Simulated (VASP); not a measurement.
# FeO (R-3m) in VASP: further runs

FeO is run at these levels: PBEsol; tasks: single point, relaxation of cell and atoms.

Everything below comes from runs of VASP 6.6.1. Logs are shortened: lines on timing, memory, paths and dates and some standing lists are left out, and cuts for length are marked.

## (1) The cell of the first run

The structure is trigonal, space group R-3m (No. 166). The conventional cell has a = 2.998 Å, b = 2.998 Å, c = 7.374 Å, α = 90.00°, β = 90.00°, γ = 120.00°. Within 2.8 Å of Fe (site symmetry -3m) lie 6 O at 2.12 Å. O (site symmetry -3m) has 6 Fe at 2.12 Å within 2.8 Å.

## (2) Single point, PBEsol, collinear spin, ferromagnetic start

File INCAR:

```
SYSTEM = FeO
ALGO = Normal
EDIFF = 1E-6
ENCUT = 520
GGA = PS
ISIF = 2
ISMEAR = 0
ISPIN = 2
LASPH = .TRUE.
LCHARG = .FALSE.
LMAXMIX = 4
LORBIT = 11
LREAL = .FALSE.
LWAVE = .FALSE.
MAGMOM = 3.79 0.36
NBANDS = 18
NELM = 150
PREC = Accurate
SIGMA = 0.1
```

File KPOINTS:

```
k-points
0
G
  12 12 12
  0 0 0
```

File POSCAR:

```
FeO
1.0
    1.4987890152      0.8653262414      2.4580517380
   -1.4987890152      0.8653262414      2.4580517380
    0.0000000000     -1.7306524828      2.4580517380
Fe O
1 1
Direct
    0.0000000000      0.0000000000      0.0000000000
    0.5000000000      0.5000000000      0.5000000000
```

Potentials or basis: VASP PAW PBE potentials, release 64 (Fe, O).

On the command line:

```console
cat potpaw_PBE.64/Fe/POTCAR potpaw_PBE.64/O/POTCAR > POTCAR
mpirun -np 1 vasp_std > vasp.out
```

OUTCAR:

```text
SYSTEM = FeO
   EDIFF = 1E-6
   ENCUT = 520
   GGA = PS
   ISIF = 2
   ISMEAR = 0
   ISPIN = 2
   LASPH = .TRUE.
   LORBIT = 11
   LREAL = .FALSE.
   NELM = 150
   PREC = Accurate

 ion  position               nearest neighbor table
   1  0.000  0.000  0.000-   2 2.12   2 2.12   2 2.12   2 2.12   2 2.12   2 2.12
   2  0.500  0.500  0.500-   1 2.12   1 2.12   1 2.12   1 2.12   1 2.12   1 2.12

  LATTYP: Found a trigonal (rhomboedric) cell.
 ALAT       =     3.0061896751
 COS(alpha) =     0.5028605348

  Lattice vectors:

 A1 = (   1.4987890152,   0.8653262414,   2.4580517380)
 A2 = (  -1.4987890152,   0.8653262414,   2.4580517380)
 A3 = (   0.0000000000,  -1.7306524828,   2.4580517380)

Analysis of symmetry for initial positions (statically):
=====================================================================
 Subroutine PRICEL returns:
 Original cell was already a primitive cell.

 Routine SETGRP: Setting up the symmetry group for a
 trigonal (rhombohedral) supercell.

 Subroutine GETGRP returns: Found 12 space group operations
 (whereof 12 operations were pure point group operations)
 out of a pool of 12 trial point group operations.

The static configuration has the point symmetry D_3d.

Analysis of symmetry for dynamics (positions and initial velocities):
=====================================================================
 Subroutine PRICEL returns:
 Original cell was already a primitive cell.

 Routine SETGRP: Setting up the symmetry group for a
 trigonal (rhombohedral) supercell.

 Subroutine GETGRP returns: Found 12 space group operations
 (whereof 12 operations were pure point group operations)
 out of a pool of 12 trial point group operations.

The dynamic configuration has the point symmetry D_3d.

Analysis of structural, dynamic, and magnetic symmetry:
=====================================================================
 Subroutine PRICEL returns:
 Original cell was already a primitive cell.

 Routine SETGRP: Setting up the symmetry group for a
 trigonal (rhombohedral) supercell.

 Subroutine GETGRP returns: Found 12 space group operations
 (whereof 12 operations were pure point group operations)
 out of a pool of 12 trial point group operations.

The overall configuration has the point symmetry D_3d.

 Subroutine INISYM returns: Found 12 space group operations
 (whereof 12 operations are pure point group operations),
 and found     1 'primitive' translations

----------------------------------------------------------------------------------------

                                     Primitive cell

[... 114 lines left out ...]
   LORBIT       =     11    0 simple, 1 ext, 2 COOP (PROOUT), +10 PAW based schemes
   GGA     = PS    functional components
   LHFCALC =     F    Hartree Fock is set to
   AEXX    =    0.0000 exact exchange contribution
   IVDW    =     0    specifies the selected vdW correction
   LEPSILON=     F    determine dielectric tensor
   LRPA    =     F    only Hartree local field effects (RPA)
 spin polarized calculation
 Gauss-broadening in eV      SIGMA  =   0.10
  energy-cutoff  :      520.00
  volume of cell :       19.13
 maximum number of plane-waves:       532
 NGX is ok and might be reduce to    24

 number of electron      13.9999999 magnetization       3.9994259

 Free energy of the ion-electron system (eV)
  ---------------------------------------------------
  ext. energy  EPLUGINS =         0.00000000
  ---------------------------------------------------
  free energy    TOTEN  =       -15.86426003 eV

  energy without entropy =      -15.85798082  energy(sigma->0) =      -15.86112043

 E-fermi :   6.5652     XC(G=0): -12.6677

 val. band max:        6.5586803424   @ k =  -0.1667   0.5000   0.1667
 cond. band min:       6.5680650932   @ k =   0.1667   0.1667  -0.0000
 fundamental gap:      0.0093847508
 Fermi energy:         6.5652350051

 spin component 1

 k-point     1 :       0.0000    0.0000    0.0000
  band No.  band energies     occupation
      1     -14.5038      1.00000
      2       2.5553      1.00000
      3       2.5838      1.00000
      4       2.5838      1.00000
      5       2.6315      1.00000
      6       2.6512      1.00000
[... 493 lines left out ...]
     17      33.3379      0.00000
     18      34.8185      0.00000

 [... further k-points ...]

 spin component 2

 k-point     1 :       0.0000    0.0000    0.0000
  band No.  band energies     occupation
      1     -13.9255      1.00000
      2       3.1726      1.00000
      3       3.2018      1.00000
      4       3.2018      1.00000
      5       5.7475      1.00000
      6       5.7734      1.00000
[... 493 lines left out ...]
     17      33.8868      0.00000
     18      35.5999      0.00000

 [... further k-points ...]

------------------------ aborting loop because EDIFF is reached ----------------------------------------

  FORCE on cell =-STRESS in cart. coord.  units (eV):
  Direction    XX          YY          ZZ          XY          YZ          ZX
  --------------------------------------------------------------------------------------
  -------------------------------------------------------------------------------------
  Total        0.0718280      0.0718280      0.0345722      0.0000000      0.0000000      0.0000000
  in kB        6.0164684      6.0164684      2.8958413      0.0000000      0.0000000      0.0000000
  external PRESSURE =       4.9762594 kB  Pullay stress =       0.0000000 kB

 VOLUME and BASIS-vectors are now :
 -----------------------------------------------------------------------------
  energy-cutoff  :      520.00
  volume of cell :       19.13
      direct lattice vectors                 reciprocal lattice vectors
     1.498789015  0.865326241  2.458051738     0.333602658  0.192605585  0.135608754
    -1.498789015  0.865326241  2.458051738    -0.333602658  0.192605585  0.135608754
     0.000000000 -1.730652483  2.458051738     0.000000000 -0.385211169  0.135608754

 POSITION                                       TOTAL-FORCE (eV/Angst)
 -----------------------------------------------------------------------------------
      0.00000      0.00000      0.00000         0.000000     -0.000000     -0.000000
      0.00000      0.00000      3.68708        -0.000000      0.000000      0.000000
 -----------------------------------------------------------------------------------
    total drift:                               -0.000000      0.000000     -0.000000

  FREE ENERGIE OF THE ION-ELECTRON SYSTEM (eV)
  ---------------------------------------------------
  free  energy   TOTEN  =       -15.8642600303 eV

  energy  without entropy=      -15.8579808247  energy(sigma->0) =      -15.86112043

 total charge

# of ion       s       p       d       tot
------------------------------------------
    1        0.306   0.397   6.121   6.823
    2        1.551   3.440   0.000   4.991
--------------------------------------------------
tot          1.857   3.837   6.121  11.814

 magnetization (x)

# of ion       s       p       d       tot
------------------------------------------
    1        0.026   0.022   3.555   3.603
    2        0.032   0.281   0.000   0.313
--------------------------------------------------
tot          0.058   0.303   3.555   3.916
```

OSZICAR:

```text
N       E                     dE             d eps       ncg     rms          rms(c)
DAV:   1     0.663159153228E+02    0.66316E+02   -0.69230E+03 14904   0.917E+02
DAV:   2    -0.140842616485E+02   -0.80400E+02   -0.68190E+02 14008   0.205E+02
DAV:   3    -0.183184667857E+02   -0.42342E+01   -0.41383E+01 15840   0.506E+01
DAV:   4    -0.183484395201E+02   -0.29973E-01   -0.29958E-01 16574   0.401E+00
DAV:   5    -0.183486297206E+02   -0.19020E-03   -0.19019E-03 16174   0.331E-01    0.166E+01
DAV:   6    -0.164856634499E+02    0.18630E+01   -0.13326E+01 18020   0.553E+01    0.190E+01
DAV:   7    -0.158895547191E+02    0.59611E+00   -0.26082E+00 17488   0.319E+01    0.980E+00
DAV:   8    -0.158847665984E+02    0.47881E-02   -0.15138E-01 17296   0.416E+00    0.559E+00
DAV:   9    -0.158622567680E+02    0.22510E-01   -0.61351E-02 21692   0.388E+00    0.130E+00
DAV:  10    -0.158640141579E+02   -0.17574E-02   -0.14587E-02 18598   0.248E+00    0.246E-01
DAV:  11    -0.158642376024E+02   -0.22344E-03   -0.21229E-03 18344   0.449E-01    0.619E-02
DAV:  12    -0.158642544341E+02   -0.16832E-04   -0.57019E-05 17478   0.719E-02    0.430E-02
DAV:  13    -0.158642586261E+02   -0.41921E-05   -0.14581E-05 19370   0.545E-02    0.149E-02
DAV:  14    -0.158642600872E+02   -0.14610E-05   -0.25309E-06 14978   0.128E-02    0.528E-03
DAV:  15    -0.158642600303E+02    0.56840E-07   -0.14402E-07  7924   0.411E-03
   1 F= -.15864260E+02 E0= -.15861120E+02  d E =-.627921E-02  mag=     3.9996
```

stdout:

```text
POSCAR found type information on POSCAR FeO
 POSCAR found :  2 types and       2 ions
 scaLAPACK will be used
 -----------------------------------------------------------------------------
|                                                                             |
|                                                                             |
|     You enforced a specific xc type in the INCAR file but a different       |
|     I HOPE YOU KNOW WHAT YOU ARE DOING!                                     |
|                                                                             |
 -----------------------------------------------------------------------------

 LDA part: xc-table for (Slater+PW92), standard interpolation
 POSCAR, INCAR and KPOINTS ok, starting setup
 FFT: planning ... GRIDC
 FFT: planning ... GRID_SOFT
 FFT: planning ... GRID
 WAVECAR not read
 entering main loop
```

Wall time 94 s (1 thread of Intel Xeon 8481C, shared host); peak memory 0.23 GiB.

Results:

```
Free energy                                           : -15.8643 eV
Pressure                                              : 0.5 GPa
Band gap on the k mesh                                : zero (filled and empty bands overlap)
Net moment                                            : 4.00 μB per cell
Site moments                                          : Fe +3.60; O +0.31 μB
Valence electrons inside the program's atomic spheres : Fe 6.82; O 4.99
```

Levels at points of the mesh, in eV from the Fermi level:
Spin up:
```
           k point  band 7  band 8  band 9  band 10  band 11  band 12
(0.00, 0.00, 0.00)   -3.91   -3.66   -3.66     0.27    15.40    17.19
(0.50, 0.00, 0.00)   -2.42   -0.16   -0.15     4.05     8.86    12.68
(0.50, 0.50, 0.00)   -2.72   -2.71   -2.64     5.52     8.93    10.87
(0.50, 0.50, 0.50)   -2.44   -0.16   -0.16     4.08     8.79    12.79
```
Spin down:
| k point | band 3 | band 4 | band 5 | band 6 | band 7 | band 8 |
| --- | --- | --- | --- | --- | --- | --- |
| (0.00, 0.00, 0.00) | -3.36 | -3.36 | -0.82 | -0.79 | -0.79 | 0.11 |
| (0.50, 0.00, 0.00) | -5.46 | -5.43 | 0.43 | 0.45 | 0.68 | 2.94 |
| (0.50, 0.50, 0.00) | -4.64 | -4.60 | -2.32 | 0.70 | 0.82 | 0.82 |
| (0.50, 0.50, 0.50) | -5.42 | -5.42 | 0.44 | 0.44 | 0.66 | 2.93 |

Caveat: the PAW data sets were made with another functional, which shifts forces and pressure a little; a cell with one magnetic atom can't hold antiferromagnetic order, which such compounds often take; semilocal functionals often make such compounds metallic where correlation or magnetic order opens a gap, which also shifts bond lengths. With open d or f shells a metallic result of PBEsol can be an artefact of self-interaction; +U or a hybrid may open a gap.

## (3) Single point, PBEsol, collinear spin, ferromagnetic start (8.99 Å³/atom)

This run uses another cell than the first one, of 8.99 Å³/atom.

File INCAR:

```
PREC = Accurate
ENCUT = 520
EDIFF = 1E-6
ISMEAR = 0
SIGMA = 0.1
LREAL = F
LASPH = T
NELM = 150
ALGO = Normal
ISIF = 2
LWAVE = F
LCHARG = F
ISPIN = 2
MAGMOM = 3.76 0.37
LORBIT = 11
LMAXMIX = 4
GGA = PS
NBANDS = 18
```

File KPOINTS:

```
regular mesh
0
Gamma
  18 18 18
```

File POSCAR:

```
FeO
1.0
    1.4701794733      0.8488085147      2.4019713090
   -1.4701794733      0.8488085147      2.4019713090
    0.0000000000     -1.6976170293      2.4019713090
Fe O
1 1
Direct
    0.0000000000      0.0000000000      0.0000000000
    0.5000000000      0.5000000000      0.5000000000
```

Potentials or basis: VASP PAW PBE potentials, release 64 (Fe, O).

On the command line:

```console
cat potpaw_PBE.64/Fe/POTCAR potpaw_PBE.64/O/POTCAR > POTCAR
mpirun -np 1 vasp_std > vasp.out
```

Wall time 4.7 min (1 thread of Intel Xeon 8481C, shared host); peak memory 0.41 GiB.

It converged, with:

```
Free energy                                           : -15.8093 eV
Pressure                                              : 14.8 GPa
Net moment                                            : 3.95 μB per cell
Site moments                                          : Fe +3.56; O +0.31 μB
Valence electrons inside the program's atomic spheres : Fe 6.95; O 5.03
```

Levels at points of the mesh, in eV from the Fermi level:
Spin up:
| k point | band 7 | band 8 | band 9 | band 10 | band 11 | band 12 |
| --- | --- | --- | --- | --- | --- | --- |
| (0.00, 0.00, 0.00) | -3.98 | -3.67 | -3.67 | 0.66 | 15.61 | 17.81 |
| (0.50, 0.00, 0.00) | -2.33 | 0.07 | 0.08 | 4.23 | 9.48 | 13.20 |
| (0.50, 0.50, 0.00) | -2.62 | -2.62 | -2.45 | 6.03 | 9.36 | 11.23 |
| (0.50, 0.50, 0.50) | -2.34 | 0.07 | 0.07 | 4.24 | 9.47 | 13.21 |
Spin down:
```csv
k point,band 1,band 2,band 3,band 4,band 5,band 6,band 7,band 8,band 9,band 10
"(0.00, 0.00, 0.00)",-21.04,-3.61,-3.60,-3.60,-0.92,-0.92,-0.92,0.05,0.05,1.49
"(0.50, 0.00, 0.00)",-19.53,-8.95,-5.85,-5.85,0.46,0.46,0.72,3.17,3.17,4.77
"(0.50, 0.50, 0.00)",-19.58,-7.68,-4.92,-4.92,-2.61,0.71,0.88,0.88,1.37,7.35
"(0.50, 0.50, 0.50)",-19.53,-8.95,-5.85,-5.85,0.46,0.46,0.72,3.16,3.16,4.78
```

Caveat: the cell stands under pressure; the PAW data sets were made with another functional, which shifts forces and pressure a little; a cell with one magnetic atom can't hold antiferromagnetic order, which such compounds often take; semilocal functionals often make such compounds metallic where correlation or magnetic order opens a gap, which also shifts bond lengths. With open d or f shells a metallic result of PBEsol can be an artefact of self-interaction; +U or a hybrid may open a gap.

## (4) Relaxation of cell and atoms, PBEsol, collinear spin, ferromagnetic start

This run uses another cell than the first one, of 10.07 Å³/atom.

File INCAR:

```
PREC = Accurate ; ENCUT = 600
EDIFF = 1E-7 ; ISMEAR = 0
SIGMA = 0.1 ; LREAL = F
LASPH = T ; NELM = 150
ALGO = Normal ; ISIF = 3
LWAVE = F ; LCHARG = F
ISPIN = 2 ; MAGMOM = 3.79 0.36
LORBIT = 11 ; LMAXMIX = 4
GGA = PS ; IBRION = 2
NSW = 100 ; EDIFFG = -0.05
```

File KPOINTS:

```
Automatic mesh
0
Gamma
  12 12 12
```

File POSCAR:

```
FeO
1.0
    1.5188209023      0.8768916568      2.5195772846
   -1.5188209023      0.8768916568      2.5195772846
    0.0000000000     -1.7537833135      2.5195772846
Fe O
1 1
Direct
    0.0000000000      0.0000000000      0.0000000000
    0.5000000000      0.5000000000      0.5000000000
```

On the command line:

```console
cat potpaw_PBE.64/Fe/POTCAR potpaw_PBE.64/O/POTCAR > POTCAR
mpirun -np 1 vasp_std > vasp.out
```

Run time: 6.1 min. Hardware: 1 thread of Intel Xeon 8481C, shared host; peak memory 0.26 GiB.

It converged, with:

```
Free energy                                           : -15.8680 eV
Relaxed volume                                        : 9.58 Å³/atom
Relaxed cell                                          : a = 3.017 Å, b = 3.017 Å, c = 3.017 Å, α = 59.40°, β = 59.40°, γ = 59.40°
Space group after relaxing (to 0.1 Å)                 : Fm-3m (No. 225)
Energy gained by relaxing                             : 15.2 meV/atom
Ionic steps                                           : 3
Pressure after relaxing                               : 0.0 GPa
Band gap on the k mesh                                : zero (filled and empty bands overlap)
Net moment                                            : 4.00 μB per cell
Site moments                                          : Fe +3.60; O +0.31 μB
Valence electrons inside the program's atomic spheres : Fe 6.82; O 4.99
```

Stress tensor (GPa, compression positive):
```
 0.33  0.00  0.00
 0.00  0.33  0.00
 0.00  0.00 -0.65
```

Step by step:
```
step  energy change (eV)  largest force (eV/Å)  pressure (GPa)  volume (Å³)
   1              0.0000                0.0000           -9.39        20.13
   2             -0.0131                0.0000            8.24        18.46
   3             -0.0303                0.0000            0.00        19.15
```

Final structure:
```yaml
crystal:
  lattice:
    - [1.49486, 0.86306, 2.47441]
    - [-1.49486, 0.86306, 2.47441]
    - [0.00000, -1.72611, 2.47441]
  atoms:
    - { symbol: Fe, position: [0.00000, 0.00000, 0.00000] }
    - { symbol: O, position: [0.50000, 0.50000, 0.50000] }
```

Levels at points of the mesh, in eV from the Fermi level:
Spin up:
| k point | band 6 | band 7 | band 8 | band 9 | band 10 | band 11 | band 12 | band 13 |
| --- | --- | --- | --- | --- | --- | --- | --- | --- |
| (0.00, 0.00, 0.00) | -3.90 | -3.90 | -3.66 | -3.66 | 0.26 | 15.40 | 17.02 | 17.38 |
| (0.50, 0.00, 0.00) | -2.98 | -2.41 | -0.17 | -0.14 | 4.03 | 8.88 | 12.57 | 12.76 |
| (0.50, 0.50, 0.00) | -3.23 | -2.72 | -2.71 | -2.64 | 5.51 | 8.92 | 10.86 | 15.01 |
| (0.50, 0.50, 0.50) | -3.03 | -2.47 | -0.18 | -0.18 | 4.14 | 8.67 | 12.92 | 12.92 |
Spin down:
```
           k point  band 3  band 4  band 5  band 6  band 7  band 8
(0.00, 0.00, 0.00)   -3.34   -3.34   -0.85   -0.77   -0.77    0.11
(0.50, 0.00, 0.00)   -5.49   -5.40    0.41    0.48    0.69    2.93
(0.50, 0.50, 0.00)   -4.66   -4.56   -2.32    0.69    0.82    0.82
(0.50, 0.50, 0.50)   -5.36   -5.36    0.42    0.42    0.64    2.90
```

Caveat: the PAW data sets were made with another functional, which shifts forces and pressure a little; a cell with one magnetic atom can't hold antiferromagnetic order, which such compounds often take; semilocal functionals often make such compounds metallic where correlation or magnetic order opens a gap, which also shifts bond lengths.

## (5) The runs side by side

| task | cell | k mesh | cutoff (eV) | gap on the mesh (eV) | pressure (GPa) | moment (μB) |
| --- | --- | --- | --- | --- | --- | --- |
| single point | a = 3.006 Å, angles 59.8°, 2 atoms | 12 × 12 × 12 | 520 | none | 0.5 | 4.00 |
| single point | a = 2.941 Å, angles 60.0°, 2 atoms | 18 × 18 × 18 | 520 | none | 14.8 | 3.95 |
| relaxation of cell and atoms | relaxed from a = 3.070 Å, angles 59.3°, 2 atoms | 12 × 12 × 12 | 600 | none | 0.0 | 4.00 |

Alike in all rows: level PBEsol; potentials or basis VASP PAW PBE potentials, release 64 (Fe, O); spin collinear, ferromagnetic start; smearing gaussian 0.1 eV.

Caveats: the PAW data sets were made with another functional, which shifts forces and pressure a little; a cell with one magnetic atom can't hold antiferromagnetic order, which such compounds often take; semilocal functionals often make such compounds metallic where correlation or magnetic order opens a gap, which also shifts bond lengths; the cell stands under pressure (at least some runs).

Total energies depend on the potentials used, so only differences within one code and one set of settings carry meaning.
